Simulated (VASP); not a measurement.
# SiO (P2_13) in VASP: notebook, part 2 of 2

VASP 6.6.1. The steps go on from the part before.

### 4 Relaxation of cell and atoms, PBE

File INCAR:

```
SYSTEM = SiO
PREC     = Accurate       ! precision mode
ENCUT    = 600            ! plane-wave cutoff, eV
EDIFF    = 1E-6           ! SCF threshold, eV
ISMEAR   = 0              ! smearing method
SIGMA    = 0.1            ! smearing width, eV
LREAL    = .FALSE.        ! projectors in reciprocal space
LASPH    = .TRUE.         ! aspherical terms in the spheres
NELM     = 60             ! most SCF steps
ALGO     = Normal         ! electronic algorithm
ISIF     = 3              ! what is computed and relaxed
LWAVE    = .FALSE.        ! write WAVECAR
LCHARG   = .FALSE.        ! write CHGCAR
GGA      = PE             ! functional
IBRION   = 2              ! ionic algorithm
NSW      = 90             ! ionic steps
EDIFFG   = -0.04          ! ionic threshold
```

File KPOINTS:

```
Automatic mesh
0
G
  4 4 4
  0 0 0
```

File POSCAR:

```
SiO
1.0
    4.3584736334      0.0000000000      0.0000000000
    0.0000000000      4.3584736334      0.0000000000
    0.0000000000      0.0000000000      4.3584736334
Si O
4 4
Direct
    0.1340000000      0.1340000000      0.1340000000
    0.3660000000      0.8660000000      0.6340000000
    0.6340000000      0.3660000000      0.8660000000
    0.8660000000      0.6340000000      0.3660000000
    0.8445000000      0.8445000000      0.8445000000
    0.6555000000      0.1555000000      0.3445000000
    0.3445000000      0.6555000000      0.1555000000
    0.1555000000      0.3445000000      0.6555000000
```

Potentials or basis: VASP PAW PBE potentials, release 64 (Si, O).

Started as:

```bash
$ cat potpaw_PBE.64/Si/POTCAR potpaw_PBE.64/O/POTCAR > POTCAR
$ mpirun -np 1 vasp_std > vasp.out
```

OUTCAR:

```text
SYSTEM = SiO
   PREC = Accurate
   ENCUT = 600
   EDIFF = 1E-6
   ISMEAR = 0
   LREAL = .FALSE.
   LASPH = .TRUE.
   NELM = 60
   ISIF = 3
   GGA = PE
   IBRION = 2
   NSW = 90
   EDIFFG = -0.04

 ion  position               nearest neighbor table
   1  0.134  0.134  0.134-   5 2.19   6 2.28   7 2.28   8 2.28   7 2.45   8 2.45   6 2.45   3 2.67
                             4 2.67   2 2.67   2 2.67   4 2.67   3 2.67
   2  0.366  0.866  0.634-   6 2.19   5 2.28   7 2.28   8 2.28   7 2.45   8 2.45   5 2.45   1 2.67
                             1 2.67   3 2.67   3 2.67   4 2.67   4 2.67
   3  0.634  0.366  0.866-   7 2.19   6 2.28   5 2.28   8 2.28   8 2.45   6 2.45   5 2.45   1 2.67
                             4 2.67   2 2.67   2 2.67   4 2.67   1 2.67
   4  0.866  0.634  0.366-   8 2.19   6 2.28   7 2.28   5 2.28   6 2.45   5 2.45   7 2.45   1 2.67
                             3 2.67   2 2.67   1 2.67   2 2.67   3 2.67
   5  0.844  0.844  0.844-   1 2.19   2 2.28   3 2.28   4 2.28   3 2.45   4 2.45   2 2.45
   6  0.656  0.156  0.344-   2 2.19   1 2.28   3 2.28   4 2.28   3 2.45   4 2.45   1 2.45
   7  0.344  0.656  0.156-   3 2.19   2 2.28   1 2.28   4 2.28   4 2.45   2 2.45   1 2.45
   8  0.156  0.344  0.656-   4 2.19   2 2.28   3 2.28   1 2.28   2 2.45   1 2.45   3 2.45

  LATTYP: Found a simple cubic cell.
 ALAT       =     4.3584736334

  Lattice vectors:

 A1 = (   4.3584736334,   0.0000000000,   0.0000000000)
 A2 = (   0.0000000000,   4.3584736334,   0.0000000000)
 A3 = (   0.0000000000,   0.0000000000,   4.3584736334)

[... 174 lines left out ...]
  free energy    TOTEN  =       -41.74332999 eV

  energy without entropy =      -41.72704906  energy(sigma->0) =      -41.73518953

------------------------ aborting loop because EDIFF is reached ----------------------------------------

  FORCE on cell =-STRESS in cart. coord.  units (eV):
  Direction    XX          YY          ZZ          XY          YZ          ZX
  --------------------------------------------------------------------------------------
  -------------------------------------------------------------------------------------
  Total        1.2851931      1.2851931      1.2851931     -0.0000000     -0.0000000     -0.0000000
  in kB       24.8699944     24.8699944     24.8699944     -0.0000000     -0.0000000     -0.0000000
  external PRESSURE =      24.8699944 kB  Pullay stress =       0.0000000 kB
[... 740 lines left out ...]
     24       6.8162      0.00000
     25       9.0787      0.00000

[... ionic steps 4 to 40 ...]

--------------------------------------- Ionic step       41  -------------------------------------------

 number of electron      39.9999992 magnetization

------------------------ aborting loop because EDIFF is reached ----------------------------------------
[... 79 lines left out ...]
--------------------------------------- Ionic step       43  -------------------------------------------

 number of electron      39.9999980 magnetization

 Free energy of the ion-electron system (eV)
  ---------------------------------------------------
  ext. energy  EPLUGINS =         0.00000000
  ---------------------------------------------------
  free energy    TOTEN  =       -48.50940436 eV

  energy without entropy =      -48.50940436  energy(sigma->0) =      -48.50940436

 E-fermi :   5.1785     XC(G=0): -10.1371

 val. band max:        4.7255581957   @ k =   0.2500   0.2500   0.0000
 cond. band min:       6.6058753625   @ k =   0.2500   0.2500   0.2500
 fundamental gap:      1.8803171667
 Fermi energy:         5.1785251909
[... 341 lines left out ...]
  FREE ENERGIE OF THE ION-ELECTRON SYSTEM (eV)
  ---------------------------------------------------
  free  energy   TOTEN  =       -48.5094043646 eV

  energy  without entropy=      -48.5094043646  energy(sigma->0) =      -48.50940436

 reached required accuracy - stopping structural energy minimisation
```

CONTCAR:

```text
SiO
   1.00000000000000
     4.7768770874139932    0.0000000000000000   -0.0000000000000000
    -0.0000000000000000    4.7768770874139923    0.0000000000000000
    -0.0000000000000000   -0.0000000000000000    4.7768770874139923
  Si              O
     4     4
Direct
     0.0306795667509847    0.0306795667509847    0.0306795667509848
     0.4693204332490153    0.9693204332490150    0.5306795667509850
     0.5306795667509850    0.4693204332490154    0.9693204332490148
     0.9693204332490151    0.5306795667509850    0.4693204332490154
     0.8324672439631834    0.8324672439631834    0.8324672439631834
     0.6675327560368166    0.1675327560368166    0.3324672439631834
     0.3324672439631834    0.6675327560368166    0.1675327560368166
     0.1675327560368166    0.3324672439631835    0.6675327560368166

  0.00000000E+00  0.00000000E+00  0.00000000E+00
  0.00000000E+00  0.00000000E+00  0.00000000E+00
  0.00000000E+00  0.00000000E+00  0.00000000E+00
  0.00000000E+00  0.00000000E+00  0.00000000E+00
  0.00000000E+00  0.00000000E+00  0.00000000E+00
  0.00000000E+00  0.00000000E+00  0.00000000E+00
  0.00000000E+00  0.00000000E+00  0.00000000E+00
  0.00000000E+00  0.00000000E+00  0.00000000E+00
```

Run time: 6.1 min. Hardware: 1 thread of Intel Xeon 6975P-C (Granite Rapids), shared host; peak memory 0.21 GiB.

Results:

```yaml
Free_energy: -48.5094 eV
Relaxed_volume: 13.63 Å³/atom
Relaxed_cell: a = 4.777 Å, b = 4.777 Å, c = 4.777 Å, α = 90.00°, β = 90.00°, γ = 90.00°
Space_group_after_relaxing_to_0.1_Å: P2_13 (No. 198)
Energy_gained_by_relaxing: 845.8 meV/atom
Ionic_steps: 43
Pressure_after_relaxing: -0.2 GPa
Largest_force_after_relaxing: 0.012 eV/Å
Band_gap_on_the_k_mesh: 1.88 eV (least direct gap 2.09 eV)
```

Forces on the atoms (eV/Å):
```
Si   0.005  0.005  0.005
Si  -0.005 -0.005  0.005
Si   0.005 -0.005 -0.005
Si  -0.005  0.005 -0.005
O    0.007  0.007  0.007
O   -0.007 -0.007  0.007
O    0.007 -0.007 -0.007
O   -0.007  0.007 -0.007
```

Step by step:
```csv
step,energy change (eV),largest force (eV/Å),pressure (GPa),volume (Å³)
1,0.0000,0.9428,2.49,82.79
3,-1.8343,2.6003,-10.09,90.74
5,-2.8399,2.7296,-8.80,93.55
7,-3.9414,1.6575,7.66,99.88
9,-4.4463,1.5419,5.32,109.10
11,-4.6232,3.2593,8.45,118.79
13,-4.8512,2.7571,5.48,125.12
15,-4.9598,0.9690,-3.77,156.41
17,-5.1263,1.4992,-0.62,140.88
19,-5.1900,1.5007,-4.32,129.51
21,-5.2581,0.8039,-2.59,131.65
23,-5.4452,1.7152,3.00,115.15
25,-5.6135,1.2909,2.01,109.38
27,-5.5356,1.3345,11.68,85.79
29,-5.7900,1.1107,4.60,95.03
31,-6.2418,1.3358,1.74,95.65
33,-6.4472,1.2383,-0.03,96.36
35,-6.6068,0.1341,4.96,96.55
37,-6.7541,0.2036,0.48,105.87
39,-6.7577,0.2197,-0.14,107.82
41,-6.7616,0.1618,0.58,107.93
43,-6.7661,0.0117,-0.20,109.00
```

Final structure:
```
CELL_PARAMETERS angstrom
4.77688 0.00000 0.00000
0.00000 4.77688 0.00000
0.00000 0.00000 4.77688
ATOMIC_POSITIONS crystal
Si 0.03068 0.03068 0.03068
Si 0.46932 0.96932 0.53068
Si 0.53068 0.46932 0.96932
Si 0.96932 0.53068 0.46932
O 0.83247 0.83247 0.83247
O 0.66753 0.16753 0.33247
O 0.33247 0.66753 0.16753
O 0.16753 0.33247 0.66753
```

Levels at points of the mesh, in eV from the valence-band top:
| k point | band 18 | band 19 | band 20 | band 21 | band 22 | band 23 |
| --- | --- | --- | --- | --- | --- | --- |
| (0.00, 0.00, 0.00) | -0.19 | -0.19 | -0.19 | 3.20 | 3.20 | 3.20 |
| (0.50, 0.00, 0.00) | -1.00 | -0.25 | -0.25 | 2.22 | 2.22 | 4.45 |
| (0.50, 0.50, 0.00) | -1.12 | -0.19 | -0.19 | 3.21 | 3.21 | 3.57 |
| (0.50, 0.50, 0.50) | -0.73 | -0.73 | -0.73 | 3.17 | 3.17 | 3.17 |

Caveat: the volume moved by over 15 % at a fixed basis, so the end points are rough. A k mesh can miss the band edges.

### 5 Single point, PBE, collinear spin, ferromagnetic start

File INCAR:

```
  PREC = Accurate
  ENCUT = 520
  EDIFF = 1E-7
  ISMEAR = 0
  SIGMA = 0.1
  LREAL = False
  LASPH = True
  NELM = 150
  ALGO = Normal
  ISIF = 2
  LWAVE = False
  LCHARG = False
  ISPIN = 2
  MAGMOM = 0 0 0 0 1 1 1 1
  LORBIT = 11
  GGA = PE
  NBANDS = 34
```

File KPOINTS:

```
regular mesh
0
Gamma
  4 4 4
```

POSCAR is that of step 4.

Started as:

```bash
$ cat potpaw_PBE.64/Si/POTCAR potpaw_PBE.64/O/POTCAR > POTCAR
$ mpirun -np 1 vasp_std > vasp.out
```

Run time: 28 s. Hardware: 1 thread of Intel Xeon 6975P-C (Granite Rapids), shared host; peak memory 0.21 GiB.

The run converged. Its results:

```
Free energy                                           : -41.7371 eV
Pressure                                              : 2.6 GPa
Largest force                                         : 0.942 eV/Å
Band gap on the k mesh                                : zero (filled and empty bands overlap)
Net moment                                            : 0.00 μB per cell
Valence electrons inside the program's atomic spheres : Si 1.43; O 4.91
```

Forces in eV/Å, atoms in the order of the input:
```
Si  -0.544 -0.544 -0.544
Si   0.544  0.544 -0.544
Si  -0.544  0.544  0.544
Si   0.544 -0.544  0.544
O    0.487  0.487  0.487
O   -0.487 -0.487  0.487
O    0.487 -0.487 -0.487
O   -0.487  0.487 -0.487
```

Levels at points of the mesh, in eV from the Fermi level:
Spin up:
| k point | band 16 | band 17 | band 18 | band 19 | band 20 | band 21 | band 22 | band 23 | band 24 | band 25 |
| --- | --- | --- | --- | --- | --- | --- | --- | --- | --- | --- |
| (0.00, 0.00, 0.00) | -3.72 | -2.92 | -0.79 | -0.79 | -0.79 | 0.61 | 0.61 | 0.61 | 3.96 | 3.96 |
| (0.50, 0.00, 0.00) | -3.20 | -1.11 | -1.11 | -0.70 | -0.70 | 0.47 | 0.47 | 3.95 | 3.95 | 4.46 |
| (0.50, 0.50, 0.00) | -2.43 | -1.41 | -1.41 | 0.04 | 0.04 | 2.38 | 2.38 | 2.49 | 2.49 | 3.67 |
| (0.50, 0.50, 0.50) | -2.41 | -0.57 | -0.57 | -0.57 | -0.57 | 2.10 | 2.10 | 2.10 | 2.10 | 5.20 |
Spin down:
```csv
k point,band 17,band 18,band 19,band 20,band 21,band 22,band 23,band 24
"(0.00, 0.00, 0.00)",-2.92,-0.79,-0.79,-0.79,0.61,0.61,0.61,3.96
"(0.50, 0.00, 0.00)",-1.11,-1.11,-0.70,-0.70,0.47,0.47,3.95,3.95
"(0.50, 0.50, 0.00)",-1.41,-1.41,0.04,0.04,2.38,2.38,2.49,2.49
"(0.50, 0.50, 0.50)",-0.57,-0.57,-0.57,-0.57,2.10,2.10,2.10,2.10
```

Caveat: the k points lie up to 0.36 Å⁻¹ apart.

### 6 Summary

```csv
task,spin,cell,cutoff (eV),gap on the mesh (eV),pressure (GPa),largest force (eV/Å)
single point,off,"a = 4.358 Å, 8 atoms, atomic positions A",520,none,2.6,0.94
single point,off,"a = 4.776 Å, 8 atoms, atomic positions B",520,1.89,0.3,0.13
relaxation of cell and atoms,off,"relaxed from a = 4.358 Å, 8 atoms, atomic positions A",600,1.88,-0.2,0.01
single point,"collinear, ferromagnetic start","a = 4.358 Å, 8 atoms, atomic positions A",520,none,2.6,0.94
```

Alike in all rows: level PBE; potentials or basis VASP PAW PBE potentials, release 64 (Si, O); k mesh 4 × 4 × 4; smearing gaussian 0.1 eV.

Caveats: some runs use coarse meshes; the volume moved by over 15 % at a fixed basis, so the end points are rough (at least some runs).

Absolute energies hang on the potentials; compare differences alone.

The gap in the log of VASP goes by the Fermi energy; the results here count the filled bands.